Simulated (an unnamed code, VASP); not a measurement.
## YN: VASP beside the unnamed code

```xyz
2
Lattice="0.0368 2.4527 2.4527 2.4527 0.0368 2.4527 2.4895 2.4895 0.0000" Properties=species:S:1:pos:R:3 pbc="T T T"
Y     0.0000    0.0000    0.0000
N     2.4895    2.4895    2.4527
```

Change from the starting cell: xy shear strain of +3 %, PAW files.

Alike in both runs: task electric field gradients; functional PBE; k mesh 15 × 15 × 15; occupations fermi-dirac, width 0.03 eV; no spin polarisation.

|  | VASP | unnamed code |
| --- | --- | --- |
| version | VASP 6.6.1 | unnamed code |
| potentials or method | VASP PAW PBE potentials, release 64 (Y_sv, N) | PAW with the unnamed code's default frozen-core files, scalar-relativistic |
| plane-wave cutoff (eV) | 520 | 420 |
| valence electrons in the cell | 16 | 16 |

The unnamed code gave:

```
pressure (GPa)                                                : 0.1
traceless stress, the component that is largest in VASP (GPa) : -3.72
size of Vzz on the site where it differs most (V/Å²)          : 8.5
```

Question: Estimate VASP's values.

Answer: Pressure (GPa): -0.1; traceless stress, the component that is largest in VASP (GPa): -3.72; size of Vzz on the site where it differs most (V/Å²): 7.7.

The functional is the same, so the differences come from potentials, cutoffs and numerics.
